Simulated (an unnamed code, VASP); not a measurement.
# TlZn2 in VASP and in the unnamed code

```
Zn Tl
1.0
     3.53936    0.00000    0.00000
    -1.76968    3.06518    0.00000
     0.00000    0.00000    5.97736
Zn Tl
2 1
Direct
  0.33333 0.66667 0.86589
  0.66667 0.33333 0.13411
  0.00000 0.00000 0.50000
```

Alike in both runs: functional PBE; k mesh 6 × 6 × 2; occupations gaussian, width 0.1 eV; no spin polarisation.

The unnamed code relaxed the structure, and its values are those at the end. VASP's run is a single point on that final structure, the one shown.

|  | VASP | unnamed code |
| --- | --- | --- |
| version | VASP 6.6.1 | unnamed code |
| potentials or method | VASP PAW PBE potentials, release 64 (Zn, Tl_d) | scalar-relativistic, plane waves, PAW |
| plane-wave cutoff (eV) | 500 | 420 |
| valence electrons in the cell | 37 | 37 |

|  | VASP | unnamed code | unnamed code less VASP |
| --- | --- | --- | --- |
| gap on the k mesh at the Fermi level (eV) | none | none | - |
| pressure (GPa) | 0.1 | 0.0 | -0.05 |
| rms of the force components (eV/Å) | 0.005 | 0.000 | -0.0043 |

A gap of «none» marks a metal or a gap that the smearing closes.

The k mesh is coarse, so the values compare programs but aren't converged. Spin-orbit coupling is off throughout.

Time and hardware:

|  | VASP | unnamed code |
| --- | --- | --- |
| wall time | not given | 64 s |
| run on | 1 core | 1 thread |
| processor | Intel Xeon 8259CL | Intel Xeon at 2.5 GHz (Skylake/Cascade Lake) |
| launch command | `mpirun -np 1 vasp_std > vasp.out` | `dft run input.yaml --threads 1 --pin off --max-ram 2560MiB --backend cpu --events-out ev --progress --plain --runs-dir out` |

Each run was timed once on a host shared with other jobs, which can slow it. The unnamed code's time covers its whole relaxation, of 14 steps. The unnamed code was a development build.
